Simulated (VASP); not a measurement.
Si11P (a cell with a defect): single point with LDA

The system is Si11P (a cell with a defect).

```
P Si
1.0
     5.05400    0.00000    0.00000
    -2.52700    4.37689    0.00000
     0.00000    0.00000    7.11900
P Si
1 11
Cartesian
  0.0000 0.0000 0.0000
  0.0000 0.0000 2.3730
  0.0000 0.0000 4.7460
  -1.2635 2.1884 0.0000
  -1.2635 2.1884 2.3730
  -1.2635 2.1884 4.7460
  2.5270 0.0000 0.0000
  2.5270 0.0000 2.3730
  2.5270 0.0000 4.7460
  1.2635 2.1884 0.0000
  1.2635 2.1884 2.3730
  1.2635 2.1884 4.7460
```

* Program: VASP 6.6.1
* Task: single point
* Functional: LDA
* Potentials or basis: VASP PAW LDA potentials, release 64 (P, Si)
* Cutoff: 400 eV
* k mesh: 2 × 2 × 1, shifted
* Occupations: fermi-dirac, width 0.1 eV
* Spin: no spin polarisation
* Dipole correction: no
* Further INCAR settings: ALGO = Normal; EDIFF = 1e-06; NBANDS = 36; ISYM = 0

- Pressure: 10.8 GPa
- Largest force: 0.118 eV/Å
- Band gap on the k mesh: zero (an odd number of electrons rules out a gap without spin polarisation)

Forces in eV/Å, atoms in the order of the input:
```
P    0.000  0.000  0.000
Si   0.000  0.000 -0.082
Si   0.000  0.000  0.082
Si   0.000  0.000  0.000
Si   0.000  0.000 -0.118
Si   0.000  0.000  0.118
Si   0.000  0.000  0.000
Si   0.000  0.000 -0.118
Si   0.000  0.000  0.118
Si   0.000  0.000  0.000
Si   0.000  0.000 -0.118
Si   0.000  0.000  0.118
```

Stress tensor (GPa, compression positive):
```
 2.48  0.00  0.00
 0.00  2.48  0.00
 0.00  0.00 27.55
```

Levels at points of the mesh, in eV from the Fermi level:
```tsv
k point	band 20	band 21	band 22	band 23	band 24	band 25	band 26	band 27	band 28	band 29
(0.25, 0.25, 0.00)	-1.69	-1.44	-1.34	-1.32	-1.05	-0.75	-0.50	1.49	2.05	2.15
```

It took 37 s on 1 thread of AMD EPYC 7R43 64-Core Processor (Zen 3), with other jobs on the host, peak memory 0.15 GiB.

Caveat: the k points lie up to 0.88 Å⁻¹ apart, too coarse for converged energies and pressures of a metal; an odd number of electrons without spin polarisation forces a metal; a magnetic or distorted state may lie lower.
